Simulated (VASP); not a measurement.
CdTe, 2 atoms in the cell. It takes space group F-43m (No. 216, cubic). The conventional cell has a = 6.323 Å, b = 6.323 Å, c = 6.323 Å, α = 90.00°, β = 90.00°, γ = 90.00°. Te (site symmetry -43m) has 4 Cd at 2.74 Å within 3.6 Å. Within 3.6 Å of Cd (site symmetry -43m) lie 4 Te at 2.74 Å. 

* Program: VASP 6.6.1
* Task: single point
* Functional: HF
* Potentials or basis: VASP PAW PBE potentials, release 64 (Te, Cd)
* Cutoff: 520 eV
* k mesh: 4 × 4 × 4
* Occupations: fermi-dirac, width 0.05 eV
* Spin: no spin polarisation
* Dipole correction: no
* Grid for exact exchange (PRECFOCK): Normal
* Further INCAR settings: ALGO = Normal; EDIFF = 1e-07; NBANDS = 16
* Share of exact exchange: 1

Potentials or basis: VASP PAW PBE potentials, release 64 (Te, Cd).

The run is started by

```sh
$ cat potpaw_PBE.64/Te/POTCAR potpaw_PBE.64/Cd/POTCAR > POTCAR
$ cp INCAR.step1 INCAR
$ mpirun -np 1 vasp_std > vasp.out
$ cp INCAR.step2 INCAR
$ mpirun -np 1 vasp_std > vasp.out
```

Hardware: 1 thread of AMD EPYC 7R43 64-Core Processor (Zen 3), with other jobs on the host.

**Question.** How long does it take, and how much memory?

**Answer.** Wall time 40 min on 1 thread of AMD EPYC 7R43 64-Core Processor (Zen 3) (shared host), peak memory 0.17 GiB. Counts: k points 8.
